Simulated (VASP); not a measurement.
# Zn16HS16 (a cell with a defect) in VASP: single point with PBE

Aim: the single point of Zn16HS16 (a cell with a defect) with PBE.

Everything below comes from runs of VASP 6.6.1. Logs are shortened: lines on timing, memory, paths and dates and some standing lists are left out, and cuts for length are marked.

### Step 1. The cell of the first run

The cell holds a defect, 33 atoms: a = 9.429 Å, b = 9.429 Å, c = 9.429 Å, α = 109.47°, β = 109.47°, γ = 109.47°.

### Step 2. Single point, PBE

File INCAR:

```
SYSTEM = Zn16HS16
ALGO = Normal
EDIFF = 1E-6
ENCUT = 400
GGA = PE
GGA_COMPAT = .False.
ISIF = 2
ISMEAR = -1
LASPH = .True.
LCHARG = .False.
LREAL = Auto
LWAVE = .False.
NBANDS = 166
NELECT = 290.0
NELM = 120
PREC = Accurate
SIGMA = 0.01
```

File KPOINTS:

```
k-points
0
Gamma
  1 1 1
  0 0 0
```

File POSCAR:

```
Zn16HS16
1.0
   -5.4436607500      5.4436607500     -5.4436607500
    5.4436607500      5.4436607500      5.4436607500
    5.4436607500     -5.4436607500     -5.4436607500
Zn S H
16 16 1
Direct
   -0.0001631255      0.0359784544      0.0152394691
   -0.0001494399      0.2505317768      0.7396086356
   -0.0006797815      0.4977585166      0.4934300875
   -0.0002388099      0.7511653808      0.2503031623
    0.2493102642      0.0035285998      0.7547327412
    0.2579558250      0.2460378340      0.4972709771
    0.2419244256      0.4822026244      0.2384298103
    0.2449549230      0.7538333464      0.0011478489
    0.5005216389      0.0021816202      0.5023847234
    0.5242233363      0.2553187210      0.2541540635
    0.4993809543      0.4995218521      0.0010481917
    0.4727590712      0.7284352722      0.7300215209
    0.7405895013     -0.0126436975      0.2402838935
    0.7690376370      0.2372930753     -0.0017071233
    0.7549835834      0.5091649953      0.7565833341
    0.7528632272      0.7542332611      0.5060859092
    0.0004299496      0.0060776197      0.7530314963
   -0.0005228099      0.2436532255      0.4856245864
    0.0018584002      0.5065308304      0.2509292116
   -0.0001025964      0.7672932227      0.0056044088
    0.2499569798     -0.0020483459      0.5028848464
    0.2872948135      0.2598234102      0.2687239465
    0.2467825534      0.5003503387     -0.0053351965
    0.2375990275      0.7466411275      0.7463019256
    0.5006708950     -0.0016696485      0.2518541406
    0.5092777870      0.2509584198     -0.0015125851
    0.4979067625      0.4955015795      0.7495847349
    0.4944648691      0.7457342010      0.4933209697
    0.7090785369     -0.0340871719     -0.0190810935
    0.7537440683      0.2538984451      0.7481234021
    0.7604463596      0.5073429677      0.5074965408
    0.7494242730      0.7467488675      0.2528272909
   -0.0059058603      0.2226766244      0.0919420814
```

Potentials or basis: VASP PAW PBE potentials, release 64 (Zn, S, H).

On the command line:

```console
$ cat potpaw_PBE.64/Zn/POTCAR potpaw_PBE.64/S/POTCAR potpaw_PBE.64/H/POTCAR > POTCAR
$ mpirun -np 1 vasp_gam > vasp.out
```

OUTCAR:

```text
SYSTEM = Zn16HS16
   EDIFF = 1E-6
   ENCUT = 400
   GGA = PE
   ISIF = 2
   ISMEAR = -1
   LASPH = .True.
   LREAL = Auto
   NELECT = 290.0
   NELM = 120
   PREC = Accurate

 ion  position               nearest neighbor table
   1  1.000  0.036  0.015-  33 1.69  17 2.40  22 2.45  29 2.47  20 2.50
   2  1.000  0.251  0.740-  17 2.35  30 2.36  23 2.36  18 2.37
   3  0.999  0.498  0.493-  19 2.32  24 2.33  31 2.33  18 2.37
   4  1.000  0.751  0.250-  19 2.32  32 2.36  21 2.36  20 2.36
   5  0.249  0.004  0.755-  17 2.35  21 2.36  24 2.36  26 2.36
   6  0.258  0.246  0.497-  22 2.30  27 2.33  21 2.33  18 2.39
   7  0.242  0.482  0.238-  22 2.36  23 2.38  19 2.39  28 2.42
[... 23 lines left out ...]
  31  0.760  0.507  0.507-   3 2.33  10 2.34  16 2.36  15 2.36
  32  0.749  0.747  0.253-  13 2.34  16 2.35  11 2.35   4 2.36
  33  0.994  0.223  0.092-   1 1.69

  LATTYP: Found a body centered cubic cell.
 ALAT       =    10.8873215000

  Lattice vectors:

 A1 = (  -5.4436607500,   5.4436607500,  -5.4436607500)
 A2 = (   5.4436607500,   5.4436607500,   5.4436607500)
 A3 = (   5.4436607500,  -5.4436607500,  -5.4436607500)

Analysis of symmetry for initial positions (statically):
=====================================================================
 Subroutine PRICEL returns:
 Original cell was already a primitive cell.

 Routine SETGRP: Setting up the symmetry group for a
 body centered cubic supercell.

 Subroutine GETGRP returns: Found  1 space group operations
 (whereof  1 operations were pure point group operations)
 out of a pool of 48 trial point group operations.

The static configuration has the point symmetry C_1 .

Analysis of symmetry for dynamics (positions and initial velocities):
=====================================================================
 Subroutine PRICEL returns:
 Original cell was already a primitive cell.

 Routine SETGRP: Setting up the symmetry group for a
 body centered cubic supercell.

 Subroutine GETGRP returns: Found  1 space group operations
 (whereof  1 operations were pure point group operations)
 out of a pool of 48 trial point group operations.

The dynamic configuration has the point symmetry C_1 .

 Subroutine INISYM returns: Found  1 space group operations
 (whereof  1 operations are pure point group operations),
 and found     1 'primitive' translations

----------------------------------------------------------------------------------------

                                     Primitive cell

  volume of cell :     645.2576

  direct lattice vectors                    reciprocal lattice vectors
    -5.443660750  5.443660750 -5.443660750     0.000000000  0.091849956 -0.091849956
     5.443660750  5.443660750  5.443660750     0.091849956  0.091849956  0.000000000
     5.443660750 -5.443660750 -5.443660750     0.091849956  0.000000000 -0.091849956

  length of vectors
     9.428696998  9.428696998  9.428696998     0.129895453  0.129895453  0.129895453

  position of ions in fractional coordinates (direct lattice)
     0.999836874  0.035978454  0.015239469
     0.999850560  0.250531777  0.739608636
     0.999320219  0.497758517  0.493430088
     0.999761190  0.751165381  0.250303162
     0.249310264  0.003528600  0.754732741
     0.257955825  0.246037834  0.497270977
[... 25 lines left out ...]
     0.749424273  0.746748868  0.252827291
     0.994094140  0.222676624  0.091942081

  ion indices of the primitive-cell ions
   primitive index   ion index
                 1           1
                 2           2
                 3           3
                 4           4
                 5           5
                 6           6
[... 25 lines left out ...]
                32          32
                33          33

----------------------------------------------------------------------------------------

 KPOINTS: k-points

Automatic generation of k-mesh.
 Grid dimensions read from file:
 generate k-points for:    1    1    1

 Generating k-lattice:

  Cartesian coordinates                     Fractional coordinates (reciprocal lattice)
     0.000000000  0.091849956 -0.091849956     1.000000000  0.000000000  0.000000000
     0.091849956  0.091849956  0.000000000     0.000000000  1.000000000  0.000000000
     0.091849956  0.000000000 -0.091849956     0.000000000  0.000000000  1.000000000

  Length of vectors
     0.129895453  0.129895453  0.129895453

  Shift w.r.t. Gamma in fractional coordinates (k-lattice)
     0.000000000  0.000000000  0.000000000

 Subroutine IBZKPT returns following result:
 ===========================================

 Found      1 irreducible k-points:

 Following reciprocal coordinates:
            Coordinates               Weight
  0.000000  0.000000  0.000000      1.000000
   k-points           NKPTS =      1   k-points in BZ     NKDIM =      1   number of bands    NBANDS=    166
   number of dos      NEDOS =    301   number of ions     NIONS =     33
   total plane-waves  NPLWV = 262144
   dimension x,y,z NGX =    64 NGY =   64 NGZ =   64
   dimension x,y,z NGXF=   128 NGYF=  128 NGZF=  128
   ions per type =              16  16   1
   NGX,Y,Z   is equivalent  to a cutoff of  11.28, 11.28, 11.28 a.u.
   NGXF,Y,Z  is equivalent  to a cutoff of  22.57, 22.57, 22.57 a.u.
 SYSTEM =  Zn16HS16
   PREC   = accura    normal or accurate (medium, high low for compatibility)
   ISTART =      0    job   : 0-new  1-cont  2-samecut
   ICHARG =      2    charge: 1-file 2-atom 10-const
   ISPIN  =      1    spin polarized calculation?
   LNONCOLLINEAR =      F non collinear calculations
   LSORBIT =      F    spin-orbit coupling
   LASPH  =      T    aspherical Exc in radial PAW
   ENCUT  =  400.0 eV  29.40 Ry    5.42 a.u.  15.38 15.38 15.38*2*pi/ulx,y,z
   NELM   =    120;   NELMIN=  2; NELMDL= -5     # of ELM steps
   EDIFF  = 0.1E-05   stopping-criterion for ELM
   LREAL  =      T    real-space projection
   EDIFFG = 0.1E-04   stopping-criterion for IOM
   NSW    =      0    number of steps for IOM
   IBRION =     -1    ionic relax: 0-MD 1-quasi-New 2-CG
   NFREE  =      0    steps in history (QN), initial steepest desc. (CG)
   ISIF   =      2    stress and relaxation
   ISYM   =      2    0-nonsym 1-usesym 2-fastsym
   POTIM  = 0.5000    time-step for ionic-motion
   TEBEG  =    0.0;   TEEND  =   0.0 temperature during run
   PSTRESS=    0.0 pullay stress
   NELECT =     290.0000    total number of electrons
   NUPDOWN=      -1.0000    fix difference up-down
   EMIN   =  10.00;   EMAX   =-10.00  energy-range for DOS
   EFERMI =   0.00;   METHOD = LEGACY
   ISMEAR =    -1;   SIGMA  =   0.01  broadening in eV -4-tet -1-fermi 0-gaus
   EFERMI_NEDOS =   21; number of points for ismear=-14 and -15
   IALGO  =     38    algorithm
   IMIX   =      4    mixing-type and parameters
     AMIX     =   0.40;   BMIX     =  1.00
     AMIX_MAG =   1.60;   BMIX_MAG =  1.00
  volume/ion in A,a.u.               =      19.55       131.95
  Fermi-wavevector in a.u.,A,eV,Ry     =   1.253997  2.369710 21.395272  1.572508
  Thomas-Fermi vector in A             =   2.387823
   LORBIT       =      0    0 simple, 1 ext, 2 COOP (PROOUT), +10 PAW based schemes
   GGA     = PE    functional components
   LHFCALC =     F    Hartree Fock is set to
   AEXX    =    0.0000 exact exchange contribution
   IVDW    =     0    specifies the selected vdW correction
   LEPSILON=     F    determine dielectric tensor
   LRPA    =     F    only Hartree local field effects (RPA)
 non-spin polarized calculation
  energy-cutoff  :      400.00
  volume of cell :      645.26
 maximum number of plane-waves:      5925
 NGX is ok and might be reduce to    64

 number of electron     290.0000011 magnetization

 Free energy of the ion-electron system (eV)
  ---------------------------------------------------
  ext. energy  EPLUGINS =         0.00000000
  ---------------------------------------------------
  free energy    TOTEN  =      -106.37836707 eV

  energy without entropy =     -106.37836707  energy(sigma->0) =     -106.37836707

 E-fermi :   2.9236     XC(G=0):  -9.5863

 val. band max:        2.6723704263   @ k =   0.0000   0.0000   0.0000
 cond. band min:       4.1404586297   @ k =   0.0000   0.0000   0.0000
 fundamental gap:      1.4680882034
 Fermi energy:         2.9236216808

 k-point     1 :       0.0000    0.0000    0.0000
  band No.  band energies     occupation
      1     -11.0442      2.00000
      2     -10.2497      2.00000
      3     -10.2338      2.00000
      4     -10.2229      2.00000
      5     -10.2222      2.00000
      6     -10.2098      2.00000
[... 149 lines left out ...]
    156       6.6116      0.00000
    157       6.6242      0.00000
 [bands above 157 left out]

------------------------ aborting loop because EDIFF is reached ----------------------------------------

  FORCE on cell =-STRESS in cart. coord.  units (eV):
  Direction    XX          YY          ZZ          XY          YZ          ZX
  --------------------------------------------------------------------------------------
  -------------------------------------------------------------------------------------
  Total       11.4651109     12.6094036     11.9950008      0.3887811     -2.6430102     -0.4818088
  in kB       28.4679173     31.3092008     29.7836360      0.9653451     -6.5626052     -1.1963331
  external PRESSURE =      29.8535847 kB  Pullay stress =       0.0000000 kB

 VOLUME and BASIS-vectors are now :
 -----------------------------------------------------------------------------
  energy-cutoff  :      400.00
  volume of cell :      645.26
      direct lattice vectors                 reciprocal lattice vectors
    -5.443660750  5.443660750 -5.443660750     0.000000000  0.091849956 -0.091849956
     5.443660750  5.443660750  5.443660750     0.091849956  0.091849956  0.000000000
     5.443660750 -5.443660750 -5.443660750     0.091849956  0.000000000 -0.091849956

 POSITION                                       TOTAL-FORCE (eV/Angst)
 -----------------------------------------------------------------------------------
     -5.16396      5.55567     -5.32988        -0.024415      0.048414      0.089228
     -0.05286      2.78048     -8.10522         0.007425     -0.021912     -0.029198
     -0.04427      5.46352     -5.41640         0.060832      0.000851      0.002476
      0.00929      8.16888     -2.71584         0.066177      0.046026      0.040062
      2.77056     -2.73214     -5.44646        -0.013878      0.003099     -0.023429
      2.64210      0.03660     -2.77185         0.037958     -0.034029     -0.048264
[... 25 lines left out ...]
      1.36174      6.76835     -1.39087         0.010177     -0.020010     -0.000015
     -3.69883      6.12319     -4.69984        -0.127055      0.556805      0.567193
 -----------------------------------------------------------------------------------
    total drift:                                0.002678     -0.002864     -0.000657

  FREE ENERGIE OF THE ION-ELECTRON SYSTEM (eV)
  ---------------------------------------------------
  free  energy   TOTEN  =      -106.3783670741 eV

  energy  without entropy=     -106.3783670741  energy(sigma->0) =     -106.37836707
```

Run time: 5 min. Hardware: 1 thread of Intel Xeon 8481C, shared host; peak memory 0.56 GiB.

What came out:

```yaml
Free_energy: -106.3784 eV
Largest_force: 0.805 eV/Å
```

Forces on the atoms (eV/Å):
```
Zn  -0.024  0.048  0.089
Zn   0.007 -0.022 -0.029
Zn   0.061  0.001  0.002
Zn   0.066  0.046  0.040
Zn  -0.014  0.003 -0.023
Zn   0.038 -0.034 -0.048
Zn  -0.014 -0.115  0.061
Zn   0.005 -0.019 -0.025
Zn  -0.004 -0.013 -0.018
Zn   0.014 -0.072  0.024
Zn  -0.011 -0.027 -0.019
Zn   0.002  0.004 -0.061
Zn   0.035 -0.068 -0.046
Zn  -0.014  0.057 -0.120
Zn  -0.004 -0.027 -0.014
Zn  -0.012 -0.027 -0.002
S   -0.058  0.021  0.008
S   -0.006  0.013  0.009
S    0.085  0.008 -0.009
S   -0.003  0.007 -0.006
S    0.000 -0.007 -0.025
S   -0.019 -0.132 -0.004
S   -0.004 -0.029 -0.030
S    0.001  0.006 -0.034
S    0.019 -0.031 -0.006
S   -0.030  0.010 -0.060
S    0.000 -0.019 -0.028
S   -0.002 -0.028 -0.018
S   -0.010 -0.020 -0.139
S    0.002 -0.026 -0.042
S    0.011 -0.047  0.006
S    0.010 -0.020  0.000
H   -0.127  0.557  0.567
```

Levels at points of the mesh, in eV from the Fermi level:
```
           k point  band 141  band 142  band 143  band 144  band 145  band 146  band 147  band 148  band 149  band 150
(0.00, 0.00, 0.00)     -1.67     -0.98     -0.95     -0.93     -0.25      1.22      2.41      2.46      2.75      2.96
```

Caveat: the k points lie up to 0.82 Å⁻¹ apart, too coarse for converged energies, forces and pressures; the cell carries a net charge on a neutralising background, which shifts energy and pressure; the cell is charged against a uniform background, so pressure and absolute levels hang on convention.
